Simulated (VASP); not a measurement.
# GaO3 (F-43m) in VASP: single point with PBE

Aim: the single point of GaO3 with PBE.

Program: VASP 6.6.1. These are calculated values, not measurements. Logs are shortened: lines on timing, memory, paths and dates and some standing lists are left out, and cuts for length are marked.

### 1 The cell of the first run

The structure is cubic, space group F-43m (No. 216). The conventional cell has a = 7.105 Å, b = 7.105 Å, c = 7.105 Å, α = 90.00°, β = 90.00°, γ = 90.00°. Ga (site symmetry -43m) has 6 O at 1.91 Å within 2.5 Å. Within 3.3 Å of Ga (site symmetry -43m) lie 12 O at 2.52 Å and 4 Ga at 3.08 Å. Within 2.7 Å of O (site symmetry 2mm) lie 3 Ga at 1.91 to 2.52 Å and 8 O at 2.33 to 2.70 Å.

The cell was generated, and may not be a known phase.

### 2 Single point, PBE

Contents of INCAR:

```
PREC = Accurate
ENCUT = 600
EDIFF = 1E-6
ISMEAR = 0
SIGMA = 0.2
LREAL = False
LASPH = True
NELM = 120
ALGO = Normal
ISIF = 2
LWAVE = False
LCHARG = False
GGA = PE
NBANDS = 41
GGA_COMPAT = False
```

Contents of KPOINTS:

```
regular mesh
0
Gamma
  4 4 4
```

Contents of POSCAR:

```
GaO3
1.0
    0.0000000000      3.5526011924      3.5526011924
    3.5526011924      0.0000000000      3.5526011924
    3.5526011924      3.5526011924      0.0000000000
Ga O
2 6
Direct
    0.5000000000      0.5000000000      0.5000000000
    0.7500000000      0.7500000000      0.7500000000
    0.7682762902      0.2317237098      0.2317237098
    0.2317237098      0.7682762902      0.7682762902
    0.2317237098      0.7682762902      0.2317237098
    0.7682762902      0.2317237098      0.7682762902
    0.2317237098      0.2317237098      0.7682762902
    0.7682762902      0.7682762902      0.2317237098
```

Potentials or basis: VASP PAW PBE potentials, release 64 (Ga_d, O).

Started as:

```console
$ cat potpaw_PBE.64/Ga_d/POTCAR potpaw_PBE.64/O/POTCAR > POTCAR
$ mpirun -np 1 vasp_std > vasp.out
```

OUTCAR:

```text
PREC = Accurate
   ENCUT = 600
   EDIFF = 1E-6
   ISMEAR = 0
   LREAL = False
   LASPH = True
   NELM = 120
   ISIF = 2
   GGA = PE

 ion  position               nearest neighbor table
   1  0.500  0.500  0.500-   3 1.91   4 1.91   5 1.91   6 1.91   7 1.91   8 1.91
   2  0.750  0.750  0.750-
   3  0.768  0.232  0.232-   1 1.91
   4  0.232  0.768  0.768-   1 1.91
   5  0.232  0.768  0.232-   1 1.91
   6  0.768  0.232  0.768-   1 1.91
   7  0.232  0.232  0.768-   1 1.91
   8  0.768  0.768  0.232-   1 1.91

  LATTYP: Found a face centered cubic cell.
 ALAT       =     7.1052023848

  Lattice vectors:

 A1 = (   0.0000000000,   3.5526011924,   3.5526011924)
 A2 = (   3.5526011924,   0.0000000000,   3.5526011924)
 A3 = (   3.5526011924,   3.5526011924,   0.0000000000)

Analysis of symmetry for initial positions (statically):
=====================================================================
 Subroutine PRICEL returns:
 Original cell was already a primitive cell.

 Routine SETGRP: Setting up the symmetry group for a
 face centered cubic supercell.

 Subroutine GETGRP returns: Found 24 space group operations
 (whereof 24 operations were pure point group operations)
 out of a pool of 48 trial point group operations.

The static configuration has the point symmetry T_d .

Analysis of symmetry for dynamics (positions and initial velocities):
=====================================================================
 Subroutine PRICEL returns:
 Original cell was already a primitive cell.

 Routine SETGRP: Setting up the symmetry group for a
 face centered cubic supercell.

 Subroutine GETGRP returns: Found 24 space group operations
 (whereof 24 operations were pure point group operations)
 out of a pool of 48 trial point group operations.

The dynamic configuration has the point symmetry T_d .

 Subroutine INISYM returns: Found 24 space group operations
 (whereof 24 operations are pure point group operations),
 and found     1 'primitive' translations

----------------------------------------------------------------------------------------

                                     Primitive cell

  volume of cell :      89.6746

  direct lattice vectors                    reciprocal lattice vectors
     0.000000000  3.552601192  3.552601192    -0.140741945  0.140741945  0.140741945
     3.552601192  0.000000000  3.552601192     0.140741945 -0.140741945  0.140741945
     3.552601192  3.552601192  0.000000000     0.140741945  0.140741945 -0.140741945

  length of vectors
     5.024136788  5.024136788  5.024136788     0.243772199  0.243772199  0.243772199

  position of ions in fractional coordinates (direct lattice)
     0.500000000  0.500000000  0.500000000
     0.750000000  0.750000000  0.750000000
     0.768276290  0.231723710  0.231723710
     0.231723710  0.768276290  0.768276290
     0.231723710  0.768276290  0.231723710
     0.768276290  0.231723710  0.768276290
     0.231723710  0.231723710  0.768276290
     0.768276290  0.768276290  0.231723710

  ion indices of the primitive-cell ions
   primitive index   ion index
                 1           1
                 2           2
                 3           3
                 4           4
                 5           5
                 6           6
                 7           7
                 8           8

----------------------------------------------------------------------------------------

 KPOINTS: regular mesh

Automatic generation of k-mesh.
 Grid dimensions read from file:
 generate k-points for:    4    4    4

 Generating k-lattice:

  Cartesian coordinates                     Fractional coordinates (reciprocal lattice)
    -0.035185486  0.035185486  0.035185486     0.250000000  0.000000000  0.000000000
     0.035185486 -0.035185486  0.035185486     0.000000000  0.250000000  0.000000000
     0.035185486  0.035185486 -0.035185486     0.000000000  0.000000000  0.250000000

  Length of vectors
     0.060943050  0.060943050  0.060943050

  Shift w.r.t. Gamma in fractional coordinates (k-lattice)
     0.000000000  0.000000000  0.000000000

 Subroutine IBZKPT returns following result:
 ===========================================

 Found      8 irreducible k-points:

 Following reciprocal coordinates:
            Coordinates               Weight
  0.000000  0.000000  0.000000      1.000000
  0.250000  0.000000  0.000000      8.000000
  0.500000  0.000000  0.000000      4.000000
  0.250000  0.250000  0.000000      6.000000
  0.500000  0.250000  0.000000     24.000000
 -0.250000  0.250000  0.000000     12.000000
  0.500000  0.500000  0.000000      3.000000
 -0.250000  0.500000  0.250000      6.000000
   k-points           NKPTS =      8   k-points in BZ     NKDIM =      8   number of bands    NBANDS=     41
   number of dos      NEDOS =    301   number of ions     NIONS =      8
   total plane-waves  NPLWV =  64000
   dimension x,y,z NGX =    40 NGY =   40 NGZ =   40
   dimension x,y,z NGXF=    80 NGYF=   80 NGZF=   80
   ions per type =               2   6
   NGX,Y,Z   is equivalent  to a cutoff of  13.24, 13.24, 13.24 a.u.
   NGXF,Y,Z  is equivalent  to a cutoff of  26.47, 26.47, 26.47 a.u.
 SYSTEM =  unknown system
   PREC   = accura    normal or accurate (medium, high low for compatibility)
   ISTART =      0    job   : 0-new  1-cont  2-samecut
   ICHARG =      2    charge: 1-file 2-atom 10-const
   ISPIN  =      1    spin polarized calculation?
   LNONCOLLINEAR =      F non collinear calculations
   LSORBIT =      F    spin-orbit coupling
   LASPH  =      T    aspherical Exc in radial PAW
   ENCUT  =  600.0 eV  44.10 Ry    6.64 a.u.  10.03 10.03 10.03*2*pi/ulx,y,z
   NELM   =    120;   NELMIN=  2; NELMDL= -5     # of ELM steps
   EDIFF  = 0.1E-05   stopping-criterion for ELM
   LREAL  =      F    real-space projection
[... 7 lines left out ...]
   TEBEG  =    0.0;   TEEND  =   0.0 temperature during run
   PSTRESS=    0.0 pullay stress
   NELECT =      62.0000    total number of electrons
   NUPDOWN=      -1.0000    fix difference up-down
   EMIN   =  10.00;   EMAX   =-10.00  energy-range for DOS
   EFERMI =   0.00;   METHOD = LEGACY
   ISMEAR =     0;   SIGMA  =   0.20  broadening in eV -4-tet -1-fermi 0-gaus
   EFERMI_NEDOS =   21; number of points for ismear=-14 and -15
   IALGO  =     38    algorithm
   IMIX   =      4    mixing-type and parameters
     AMIX     =   0.40;   BMIX     =  1.00
     AMIX_MAG =   1.60;   BMIX_MAG =  1.00
  volume/ion in A,a.u.               =      11.21        75.64
  Fermi-wavevector in a.u.,A,eV,Ry     =   1.447601  2.735570 28.511679  2.095549
  Thomas-Fermi vector in A             =   2.565537
   LORBIT       =      0    0 simple, 1 ext, 2 COOP (PROOUT), +10 PAW based schemes
   GGA     = PE    functional components
   LHFCALC =     F    Hartree Fock is set to
   AEXX    =    0.0000 exact exchange contribution
   IVDW    =     0    specifies the selected vdW correction
   LEPSILON=     F    determine dielectric tensor
   LRPA    =     F    only Hartree local field effects (RPA)
 non-spin polarized calculation
 Gauss-broadening in eV      SIGMA  =   0.20
  energy-cutoff  :      600.00
  volume of cell :       89.67
 maximum number of plane-waves:      3028
   NGX = 21   NGY = 21   NGZ = 21

 number of electron      62.0000015 magnetization

 Free energy of the ion-electron system (eV)
  ---------------------------------------------------
  ext. energy  EPLUGINS =         0.00000000
  ---------------------------------------------------
  free energy    TOTEN  =       -31.32211459 eV

  energy without entropy =      -31.10470967  energy(sigma->0) =      -31.21341213

 E-fermi :   1.7910     XC(G=0): -10.8041

 val. band max:        1.7113152480   @ k =   0.5000   0.2500   0.0000
 cond. band min:       1.8258734604   @ k =   0.2500   0.2500   0.0000
 fundamental gap:      0.1145582125
 Fermi energy:         1.7909894061

 k-point     1 :       0.0000    0.0000    0.0000
  band No.  band energies     occupation
      1     -17.2123      2.00000
      2     -15.0750      2.00000
      3     -15.0750      2.00000
      4     -15.0750      2.00000
      5     -14.7767      2.00000
      6     -14.7767      2.00000
[... 33 lines left out ...]
     40      11.3632      0.00000
     41      14.3066      0.00000

 k-point     2 :       0.2500    0.0000    0.0000
  band No.  band energies     occupation
      1     -16.9483      2.00000
      2     -15.4483      2.00000
      3     -15.1369      2.00000
      4     -15.1369      2.00000
      5     -14.6771      2.00000
      6     -14.6771      2.00000
[... 33 lines left out ...]
     40      12.0224      0.00000
     41      14.7685      0.00000

 k-point     3 :       0.5000    0.0000    0.0000
  band No.  band energies     occupation
      1     -16.2834      2.00000
      2     -16.2202      2.00000
      3     -15.1799      2.00000
      4     -15.1799      2.00000
      5     -14.5938      2.00000
      6     -14.5938      2.00000
[... 33 lines left out ...]
     40      12.8299      0.00000
     41      14.7431      0.00000

 k-point     4 :       0.2500    0.2500    0.0000
  band No.  band energies     occupation
      1     -16.8783      2.00000
      2     -15.4309      2.00000
      3     -15.0980      2.00000
      4     -15.0980      2.00000
      5     -14.8112      2.00000
      6     -14.7365      2.00000
[... 33 lines left out ...]
     40      12.1916      0.00000
     41      15.0511      0.00000

 k-point     5 :       0.5000    0.2500    0.0000
  band No.  band energies     occupation
      1     -16.4029      2.00000
      2     -15.8752      2.00000
      3     -15.2076      2.00000
      4     -15.1530      2.00000
      5     -14.8229      2.00000
      6     -14.6420      2.00000
[... 33 lines left out ...]
     40      12.9836      0.00000
     41      15.1042      0.00000

 k-point     6 :      -0.2500    0.2500    0.0000
  band No.  band energies     occupation
      1     -16.5574      2.00000
      2     -15.8090      2.00000
      3     -15.1807      2.00000
      4     -15.1529      2.00000
      5     -14.7827      2.00000
      6     -14.5936      2.00000
[... 33 lines left out ...]
     40      12.7576      0.00000
     41      15.0647      0.00000

 k-point     7 :       0.5000    0.5000    0.0000
  band No.  band energies     occupation
      1     -16.4011      2.00000
      2     -15.5167      2.00000
      3     -15.2904      2.00000
      4     -15.1212      2.00000
      5     -15.1212      2.00000
      6     -14.6949      2.00000
[... 33 lines left out ...]
     40      13.0954      0.00000
     41      15.5776      0.00000

 k-point     8 :      -0.2500    0.5000    0.2500
  band No.  band energies     occupation
      1     -16.1770      2.00000
      2     -15.9683      2.00000
      3     -15.2285      2.00000
      4     -15.1872      2.00000
      5     -14.9603      2.00000
      6     -14.6153      2.00000
[... 33 lines left out ...]
     40      13.2726      0.00000
     41      15.2809      0.00000

------------------------ aborting loop because EDIFF is reached ----------------------------------------

  FORCE on cell =-STRESS in cart. coord.  units (eV):
  Direction    XX          YY          ZZ          XY          YZ          ZX
  --------------------------------------------------------------------------------------
  -------------------------------------------------------------------------------------
  Total       -0.2652651     -0.2652651     -0.2652651      0.0000000     -0.0000000      0.0000000
  in kB       -4.7393785     -4.7393785     -4.7393785      0.0000000     -0.0000000      0.0000000
  external PRESSURE =      -4.7393785 kB  Pullay stress =       0.0000000 kB

 VOLUME and BASIS-vectors are now :
 -----------------------------------------------------------------------------
  energy-cutoff  :      600.00
  volume of cell :       89.67
      direct lattice vectors                 reciprocal lattice vectors
     0.000000000  3.552601192  3.552601192    -0.140741945  0.140741945  0.140741945
     3.552601192  0.000000000  3.552601192     0.140741945 -0.140741945  0.140741945
     3.552601192  3.552601192  0.000000000     0.140741945  0.140741945 -0.140741945

 POSITION                                       TOTAL-FORCE (eV/Angst)
 -----------------------------------------------------------------------------------
      3.55260      3.55260      3.55260        -0.000000     -0.000000     -0.000000
      5.32890      5.32890      5.32890        -0.000000     -0.000000     -0.000000
      1.64644      3.55260      3.55260        -0.026191     -0.000000     -0.000000
      5.45876      3.55260      3.55260         0.026191     -0.000000     -0.000000
      3.55260      1.64644      3.55260        -0.000000     -0.026191     -0.000000
      3.55260      5.45876      3.55260        -0.000000      0.026191     -0.000000
      3.55260      3.55260      1.64644        -0.000000     -0.000000     -0.026191
      3.55260      3.55260      5.45876        -0.000000     -0.000000      0.026191
 -----------------------------------------------------------------------------------
    total drift:                               -0.000001     -0.000001     -0.000002

  FREE ENERGIE OF THE ION-ELECTRON SYSTEM (eV)
  ---------------------------------------------------
  free  energy   TOTEN  =       -31.3221145911 eV

  energy  without entropy=      -31.1047096705  energy(sigma->0) =      -31.21341213
```

Run time: 38 s. Hardware: 1 thread of Intel Xeon 8481C, shared host; peak memory 0.24 GiB.

Results:

```
Free energy            : -31.3221 eV
Pressure               : -0.5 GPa
Largest force          : 0.026 eV/Å
Band gap on the k mesh : zero (bands 31 and 32 overlap by 0.59 eV)
```

Forces on the atoms (eV/Å):
```
Ga   0.000  0.000  0.000
Ga   0.000  0.000  0.000
O   -0.026  0.000  0.000
O    0.026  0.000  0.000
O    0.000 -0.026  0.000
O    0.000  0.026  0.000
O    0.000  0.000 -0.026
O    0.000  0.000  0.026
```

Caveat: the k points lie up to 0.38 Å⁻¹ apart, too coarse for converged energies and pressures of a metal.

The gap in the log of VASP goes by the Fermi energy; the results here count the filled bands.